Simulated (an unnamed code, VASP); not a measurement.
**One calculation of SbTe2O, two programs**

```
Sb Te O
1.0
     3.23579    0.00000    0.00000
     0.00000    3.23579    0.00000
     0.00000    0.00000    8.40953
Sb Te O
1 2 1
Direct
  0.00000 0.00000 0.50000
  0.50000 0.50000 0.17173
  0.50000 0.50000 0.82827
  0.00000 0.00000 0.00000
```

Change from the starting cell: species swapped into the FeNiPt2 type (P4/mmm, No. 123).

Alike in both runs: functional PBE; k mesh 6 × 6 × 2; occupations gaussian, width 0.1 eV; no spin polarisation.

The unnamed code relaxed the structure, and its values are those at the end. VASP's run is a single point on that final structure, the one shown.

|  | VASP | unnamed code |
| --- | --- | --- |
| version | VASP 6.6.1 | unnamed code |
| potentials or method | VASP PAW PBE potentials, release 64 (Sb, Te, O) | scalar-relativistic, plane waves, PAW |
| plane-wave cutoff (eV) | 520 | 420 |
| valence electrons in the cell | 23 | 53 |

|  | VASP | unnamed code | unnamed code less VASP |
| --- | --- | --- | --- |
| gap on the k mesh at the Fermi level (eV) | none | none | - |
| pressure (GPa) | -0.3 | -0.1 | +0.22 |
| rms of the force components (eV/Å) | 0.003 | 0.006 | +0.0028 |

A gap of «none» marks a metal or a gap that the smearing closes. VASP's potentials hold 23 valence electrons a cell and the unnamed code's 53, so a difference there can come from the potentials and not from the codes.

The k mesh is coarse, so the values compare programs but aren't converged. Spin-orbit coupling is off throughout.

How long it took:

- unnamed code: 18 s of wall time on 1 thread of an AMD EPYC 9R45 (Zen 5), started by `dft run input.yaml --threads 1 --pin off --max-ram 2560MiB --backend cpu --events-out ev --progress --plain --runs-dir out`.

Each run was timed once on a host shared with other jobs, which can slow it. The unnamed code's time covers its whole relaxation, of 10 steps. The unnamed code was a development build. These times show the scale of the cost.
